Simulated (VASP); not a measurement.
# SbTe2I (P6/mmm) in VASP: single point with PBE

Aim: the single point of SbTe2I with PBE.

Program: VASP 6.6.1. These are calculated values, not measurements. Logs are shortened: lines on timing, memory, paths and dates and some standing lists are left out, and cuts for length are marked.

## Step 1: The cell of the first run

It takes space group P6/mmm (No. 191, hexagonal). The conventional cell has a = 5.536 Å, b = 5.536 Å, c = 6.102 Å, α = 90.00°, β = 90.00°, γ = 120.00°. Within 4.0 Å of Sb (site symmetry 6/mmm) lie 2 I at 3.05 Å and 6 Te at 3.20 Å. Te (site symmetry -6m2) has 3 Te at 3.20 Å and 3 Sb at 3.20 Å within 4.2 Å. I (site symmetry 6/mmm) has 2 Sb at 3.05 Å within 4.0 Å.

The cell was generated, and may not be a known phase.

## Step 2: Single point, PBE

Contents of INCAR:

```
ALGO = Normal
EDIFF = 1E-6
ENCUT = 520
GGA = PE
ISIF = 2
ISMEAR = 0
LASPH = True
LCHARG = False
LREAL = False
LWAVE = False
NBANDS = 20
NELM = 100
PREC = Accurate
SIGMA = 0.1
```

Contents of KPOINTS:

```
k-points
0
Gamma
  12 12 8
```

Contents of POSCAR:

```
SbTe2I
1.0
    5.5362274604      0.0000000000      0.0000000000
   -2.7681137302      4.7945136218      0.0000000000
    0.0000000000      0.0000000000      6.1021949305
Sb Te I
1 2 1
Direct
    0.0000000000      0.0000000000      0.0000000000
    0.3333333333      0.6666666667      0.0000000000
    0.6666666667      0.3333333333      0.0000000000
    0.0000000000      0.0000000000      0.5000000000
```

Potentials or basis: VASP PAW PBE potentials, release 64 (Sb, Te, I).

On the command line:

```bash
$ cat potpaw_PBE.64/Sb/POTCAR potpaw_PBE.64/Te/POTCAR potpaw_PBE.64/I/POTCAR > POTCAR
$ mpirun -np 1 vasp_std > vasp.out
```

OUTCAR:

```text
EDIFF = 1E-6
   ENCUT = 520
   GGA = PE
   ISIF = 2
   ISMEAR = 0
   LASPH = True
   LREAL = False
   NELM = 100
   PREC = Accurate

 ion  position               nearest neighbor table
   1  0.000  0.000  0.000-   4 3.05   4 3.05   2 3.20   3 3.20   2 3.20   3 3.20   3 3.20   2 3.20

   2  0.333  0.667  0.000-   3 3.20   3 3.20   1 3.20   1 3.20   1 3.20   3 3.20
   3  0.667  0.333  0.000-   2 3.20   2 3.20   1 3.20   1 3.20   1 3.20   2 3.20
   4  0.000  0.000  0.500-   1 3.05   1 3.05

  LATTYP: Found a hexagonal cell.
 ALAT       =     5.5362274604
 C/A-ratio  =     1.1022298080

  Lattice vectors:

 A1 = (   5.5362274604,   0.0000000000,   0.0000000000)
 A2 = (  -2.7681137302,   4.7945136218,   0.0000000000)
 A3 = (   0.0000000000,   0.0000000000,   6.1021949305)

Analysis of symmetry for initial positions (statically):
=====================================================================
 Subroutine PRICEL returns:
 Original cell was already a primitive cell.

 Routine SETGRP: Setting up the symmetry group for a
 hexagonal supercell.

 Subroutine GETGRP returns: Found 24 space group operations
 (whereof 24 operations were pure point group operations)
 out of a pool of 24 trial point group operations.

The static configuration has the point symmetry D_6h.

Analysis of symmetry for dynamics (positions and initial velocities):
=====================================================================
 Subroutine PRICEL returns:
 Original cell was already a primitive cell.

 Routine SETGRP: Setting up the symmetry group for a
 hexagonal supercell.

 Subroutine GETGRP returns: Found 24 space group operations
 (whereof 24 operations were pure point group operations)
 out of a pool of 24 trial point group operations.

The dynamic configuration has the point symmetry D_6h.

 Subroutine INISYM returns: Found 24 space group operations
 (whereof 24 operations are pure point group operations),
 and found     1 'primitive' translations

----------------------------------------------------------------------------------------

                                     Primitive cell

  volume of cell :     161.9737

  direct lattice vectors                    reciprocal lattice vectors
     5.536227460  0.000000000  0.000000000     0.180628417  0.104285865  0.000000000
    -2.768113730  4.794513622  0.000000000     0.000000000  0.208571730  0.000000000
     0.000000000  0.000000000  6.102194930     0.000000000  0.000000000  0.163875460

  length of vectors
     5.536227460  5.536227460  6.102194930     0.208571730  0.208571730  0.163875460

  position of ions in fractional coordinates (direct lattice)
     0.000000000  0.000000000  0.000000000
     0.333333333  0.666666667  0.000000000
     0.666666667  0.333333333  0.000000000
     0.000000000  0.000000000  0.500000000

  ion indices of the primitive-cell ions
   primitive index   ion index
                 1           1
                 2           2
                 3           3
                 4           4

----------------------------------------------------------------------------------------

 KPOINTS: k-points

Automatic generation of k-mesh.
 Grid dimensions read from file:
 generate k-points for:   12   12    8

 Generating k-lattice:

  Cartesian coordinates                     Fractional coordinates (reciprocal lattice)
     0.015052368  0.008690489  0.000000000     0.083333333  0.000000000  0.000000000
     0.000000000  0.017380977  0.000000000     0.000000000  0.083333333  0.000000000
     0.000000000  0.000000000  0.020484432     0.000000000  0.000000000  0.125000000

  Length of vectors
     0.017380977  0.017380977  0.020484432

  Shift w.r.t. Gamma in fractional coordinates (k-lattice)
     0.000000000  0.000000000  0.000000000

 Subroutine IBZKPT returns following result:
 ===========================================

 Found     95 irreducible k-points:

 Following reciprocal coordinates:
            Coordinates               Weight
  0.000000  0.000000  0.000000      1.000000
  0.083333 -0.000000  0.000000      6.000000
  0.166667 -0.000000  0.000000      6.000000
  0.250000 -0.000000  0.000000      6.000000
  0.333333 -0.000000  0.000000      6.000000
  0.416667 -0.000000  0.000000      6.000000
[... 16 lines left out ...]
  0.250000 -0.000000  0.125000     12.000000
  0.333333 -0.000000  0.125000     12.000000
 [... further k-points ...]
   k-points           NKPTS =     95   k-points in BZ     NKDIM =     95   number of bands    NBANDS=     20
   number of dos      NEDOS =    301   number of ions     NIONS =      4
   total plane-waves  NPLWV =  84672
   dimension x,y,z NGX =    42 NGY =   42 NGZ =   48
   dimension x,y,z NGXF=    84 NGYF=   84 NGZF=   96
   ions per type =               1   2   1
   NGX,Y,Z   is equivalent  to a cutoff of  12.61, 12.61, 13.08 a.u.
   NGXF,Y,Z  is equivalent  to a cutoff of  25.22, 25.22, 26.15 a.u.
 SYSTEM =  unknown system
   PREC   = accura    normal or accurate (medium, high low for compatibility)
   ISTART =      0    job   : 0-new  1-cont  2-samecut
   ICHARG =      2    charge: 1-file 2-atom 10-const
   ISPIN  =      1    spin polarized calculation?
   LNONCOLLINEAR =      F non collinear calculations
   LSORBIT =      F    spin-orbit coupling
   LASPH  =      T    aspherical Exc in radial PAW
   ENCUT  =  520.0 eV  38.22 Ry    6.18 a.u.  10.29 10.29 11.35*2*pi/ulx,y,z
   NELM   =    100;   NELMIN=  2; NELMDL= -5     # of ELM steps
   EDIFF  = 0.1E-05   stopping-criterion for ELM
   LREAL  =      F    real-space projection
   EDIFFG = 0.1E-04   stopping-criterion for IOM
   NSW    =      0    number of steps for IOM
   IBRION =     -1    ionic relax: 0-MD 1-quasi-New 2-CG
   NFREE  =      0    steps in history (QN), initial steepest desc. (CG)
   ISIF   =      2    stress and relaxation
   ISYM   =      2    0-nonsym 1-usesym 2-fastsym
   POTIM  = 0.5000    time-step for ionic-motion
   TEBEG  =    0.0;   TEEND  =   0.0 temperature during run
   PSTRESS=    0.0 pullay stress
   NELECT =      24.0000    total number of electrons
   NUPDOWN=      -1.0000    fix difference up-down
   EMIN   =  10.00;   EMAX   =-10.00  energy-range for DOS
   EFERMI =   0.00;   METHOD = LEGACY
   ISMEAR =     0;   SIGMA  =   0.10  broadening in eV -4-tet -1-fermi 0-gaus
   EFERMI_NEDOS =   21; number of points for ismear=-14 and -15
   IALGO  =     38    algorithm
   IMIX   =      4    mixing-type and parameters
     AMIX     =   0.40;   BMIX     =  1.00
     AMIX_MAG =   1.60;   BMIX_MAG =  1.00
  volume/ion in A,a.u.               =      40.49       273.26
  Fermi-wavevector in a.u.,A,eV,Ry     =   0.866291  1.637052 10.210626  0.750460
  Thomas-Fermi vector in A             =   1.984658
   LORBIT       =      0    0 simple, 1 ext, 2 COOP (PROOUT), +10 PAW based schemes
   GGA     = PE    functional components
   LHFCALC =     F    Hartree Fock is set to
   AEXX    =    0.0000 exact exchange contribution
   IVDW    =     0    specifies the selected vdW correction
   LEPSILON=     F    determine dielectric tensor
   LRPA    =     F    only Hartree local field effects (RPA)
 non-spin polarized calculation
 Gauss-broadening in eV      SIGMA  =   0.10
  energy-cutoff  :      520.00
  volume of cell :      161.97
 maximum number of plane-waves:      4421
 NGX is ok and might be reduce to    42

 number of electron      24.0000004 magnetization

 Free energy of the ion-electron system (eV)
  ---------------------------------------------------
  ext. energy  EPLUGINS =         0.00000000
  ---------------------------------------------------
  free energy    TOTEN  =       -11.32830428 eV

  energy without entropy =      -11.31336623  energy(sigma->0) =      -11.32083525

 E-fermi :   3.4341     XC(G=0):  -8.0645

 val. band max:        3.4300585543   @ k =   0.1667   0.0833   0.2500
 cond. band min:       3.4519922537   @ k =   0.1667   0.0833   0.1250
 fundamental gap:      0.0219336994
 Fermi energy:         3.4341040082

 k-point     1 :       0.0000    0.0000    0.0000
  band No.  band energies     occupation
      1      -9.4993      2.00000
      2      -8.1918      2.00000
      3      -5.6404      2.00000
      4      -4.1000      2.00000
      5      -1.3454      2.00000
      6      -0.2148      2.00000
[... 12 lines left out ...]
     19       8.8919      0.00000
     20      10.0013      0.00000

 k-point     2 :       0.0833   -0.0000    0.0000
  band No.  band energies     occupation
      1      -9.4649      2.00000
      2      -8.1896      2.00000
      3      -5.7171      2.00000
      4      -4.1929      2.00000
      5      -1.3253      2.00000
      6      -0.6505      2.00000
[... 12 lines left out ...]
     19       8.8785      0.00000
     20      10.2240      0.00000

 k-point     3 :       0.1667   -0.0000    0.0000
  band No.  band energies     occupation
      1      -9.3647      2.00000
      2      -8.1813      2.00000
      3      -5.9338      2.00000
      4      -4.4343      2.00000
      5      -1.2686      2.00000
      6      -1.0655      2.00000
[... 12 lines left out ...]
     19       8.9902      0.00000
     20      10.4480      0.00000

 k-point     4 :       0.2500   -0.0000    0.0000
  band No.  band energies     occupation
      1      -9.2101      2.00000
      2      -8.1615      2.00000
      3      -6.2591      2.00000
      4      -4.7191      2.00000
      5      -1.3936      2.00000
      6      -1.1866      2.00000
[... 12 lines left out ...]
     19       9.2913      0.00000
     20      10.1246      0.00000

 k-point     5 :       0.3333   -0.0000    0.0000
  band No.  band energies     occupation
      1      -9.0284      2.00000
      2      -8.1185      2.00000
      3      -6.6424      2.00000
      4      -4.9504      2.00000
      5      -1.6302      2.00000
      6      -1.0984      2.00000
[... 12 lines left out ...]
     19       9.7400      0.00000
     20       9.9802      0.00000
[... 353 lines left out ...]
      6      -0.6401      2.00000
[... 12 lines left out ...]
     19       9.0553      0.00000
     20       9.9686      0.00000

 k-point    22 :       0.1667   -0.0000    0.1250
  band No.  band energies     occupation
      1      -9.3319      2.00000
      2      -8.2180      2.00000
      3      -5.9337      2.00000
      4      -4.5499      2.00000
      5      -1.0554      2.00000
      6      -1.0000      2.00000
[... 12 lines left out ...]
     19       9.1474      0.00000
     20      10.3139      0.00000

 k-point    23 :       0.2500   -0.0000    0.1250
  band No.  band energies     occupation
      1      -9.1752      2.00000
      2      -8.1946      2.00000
      3      -6.2618      2.00000
      4      -4.8295      2.00000
      5      -1.3838      2.00000
      6      -0.9214      2.00000
[... 12 lines left out ...]
     19       9.4729      0.00000
     20      10.1709      0.00000

 k-point    24 :       0.3333   -0.0000    0.1250
  band No.  band energies     occupation
      1      -8.9915      2.00000
      2      -8.1444      2.00000
      3      -6.6527      2.00000
      4      -5.0569      2.00000
      5      -1.6207      2.00000
      6      -0.8287      2.00000
[... 12 lines left out ...]
     19       9.7998      0.00000
     20      10.1751      0.00000

 [... further k-points ...]
[... 5 lines left out ...]
  --------------------------------------------------------------------------------------
  -------------------------------------------------------------------------------------
  Total       -0.0490310     -0.0490310     -0.0872601      0.0000000     -0.0000000      0.0000000
  in kB       -0.4849941     -0.4849941     -0.8631414      0.0000000     -0.0000000      0.0000000
  external PRESSURE =      -0.6110432 kB  Pullay stress =       0.0000000 kB

 VOLUME and BASIS-vectors are now :
 -----------------------------------------------------------------------------
  energy-cutoff  :      520.00
  volume of cell :      161.97
      direct lattice vectors                 reciprocal lattice vectors
     5.536227460  0.000000000  0.000000000     0.180628417  0.104285865  0.000000000
    -2.768113730  4.794513622  0.000000000     0.000000000  0.208571730  0.000000000
     0.000000000  0.000000000  6.102194930     0.000000000  0.000000000  0.163875460

 POSITION                                       TOTAL-FORCE (eV/Angst)
 -----------------------------------------------------------------------------------
      0.00000      0.00000      0.00000         0.000000      0.000000     -0.000000
     -0.00000      3.19634      0.00000         0.000000     -0.000000     -0.000000
      2.76811      1.59817      0.00000        -0.000000      0.000000      0.000000
      0.00000      0.00000      3.05110         0.000000      0.000000     -0.000000
 -----------------------------------------------------------------------------------
    total drift:                               -0.000000     -0.000000      0.000000

  FREE ENERGIE OF THE ION-ELECTRON SYSTEM (eV)
  ---------------------------------------------------
  free  energy   TOTEN  =       -11.3283042753 eV

  energy  without entropy=      -11.3133662320  energy(sigma->0) =      -11.32083525
```

It took 5.2 min on 1 thread of Intel Xeon Platinum 8259CL at 2.50GHz (Skylake/Cascade Lake), shared host; peak memory 0.51 GiB.

Results:

```
Free energy            : -11.3283 eV
Pressure               : -0.1 GPa
Band gap on the k mesh : zero (bands 12 and 13 overlap by 0.60 eV)
```

Caveat: spin-orbit coupling is left out, which moves the levels of the heavy elements.

The gap in the log of VASP goes by the Fermi energy; the results here count the filled bands.